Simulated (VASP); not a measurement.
Wanted: the native input for a VASP 6.6.1 run.

- Task: single point
- Functional: PBE
- Potentials or basis: VASP PAW PBE potentials, release 64 (Si, Sn_d, C)
- Cutoff: 520 eV
- k mesh: 1 × 1 × 1, shifted
- Occupations: fermi-dirac, width 0.01 eV
- Spin: no spin polarisation
- Dipole correction: no
- Further INCAR settings: LREAL = Auto; ALGO = Normal; EDIFF = 1e-06; NBANDS = 88

The structure of Si15SnC15 (a cell with a defect) lies in POSCAR:

```
Si15SnC15
1.0
   -4.3797050000      4.3797050000     -4.3797050000
    4.3797050000      4.3797050000      4.3797050000
    4.3797050000     -4.3797050000     -4.3797050000
Si Sn C
15 1 15
Direct
    0.0140966115      0.0134956578      0.7679601708
   -0.0145143337      0.2220845925      0.4771030241
    0.0014966761      0.4906685496      0.2514195591
   -0.0029771412      0.7593234019      0.0256931688
    0.2227236766     -0.0150062618      0.4771540549
    0.2486568159      0.5116208740     -0.0091944549
    0.2573512371      0.7567480002      0.7514262947
    0.4912308021      0.0008871602      0.2514193308
    0.5121997943      0.2480587163     -0.0091923999
    0.4976588606      0.4970575644      0.7348957293
    0.5092862419      0.7722797540      0.5120472726
    0.7598636210     -0.0035658794      0.0257412314
    0.7573505521      0.2567668370      0.7514437616
    0.7728570760      0.5086864298      0.5120457885
    0.7392161116      0.7386023716      0.2514014072
    0.2850889501      0.2844567157      0.2517285982
    0.0043467539      0.2527270672      0.7428855368
    0.0193797299      0.4933105084      0.5050130089
   -0.0209309759      0.7181477976      0.2514059737
    0.2533163763      0.0037519650      0.7428882767
    0.0551122735      0.0546100708      0.2515307538
    0.2605149205      0.5471530617      0.2514312037
    0.2403191539      0.7651895504     -0.0021774298
    0.4939205951      0.0188135959      0.5050380106
    0.5477702265      0.2598955866      0.2514315462
    0.4954824583      0.4948818471     -0.0092390926
    0.5129235873      0.7613243358      0.7599842912
    0.7186543386     -0.0216016832      0.2514048321
    0.7657803437      0.2397346397     -0.0021528847
    0.7619118183      0.5123274284      0.7599829212
    0.7561096010      0.7555091039      0.5120248967
```

The input as run:

INCAR

```
ALGO = Normal
EDIFF = 1E-6
ENCUT = 520
GGA = PE
GGA_COMPAT = F
ISIF = 2
ISMEAR = -1
LASPH = T
LCHARG = T
LELF = T
LREAL = Auto
LVHAR = T
LWAVE = F
NBANDS = 88
NELM = 120
PREC = Accurate
SIGMA = 0.01
```

KPOINTS

```
Automatic mesh
0
Gamma
  1 1 1
  0.25 0.25 0.25
```

Potentials or basis: VASP PAW PBE potentials, release 64 (Si, Sn_d, C).

Command:

```bash
$ cat potpaw_PBE.64/Si/POTCAR potpaw_PBE.64/Sn_d/POTCAR potpaw_PBE.64/C/POTCAR > POTCAR
$ mpirun -np 1 vasp_std > vasp.out
```

Results of the run:

* Pressure: 4.6 GPa
* Largest force: 0.046 eV/Å
* Band gap on the k mesh: 1.77 eV

Caveat: the k points lie up to 1.01 Å⁻¹ apart, too coarse for converged energies, forces and pressures; spin-orbit coupling is left out, which moves the levels of the heavy elements.

It took 2.2 min on 1 thread of Intel Xeon 8481C (shared host), peak memory 0.41 GiB.
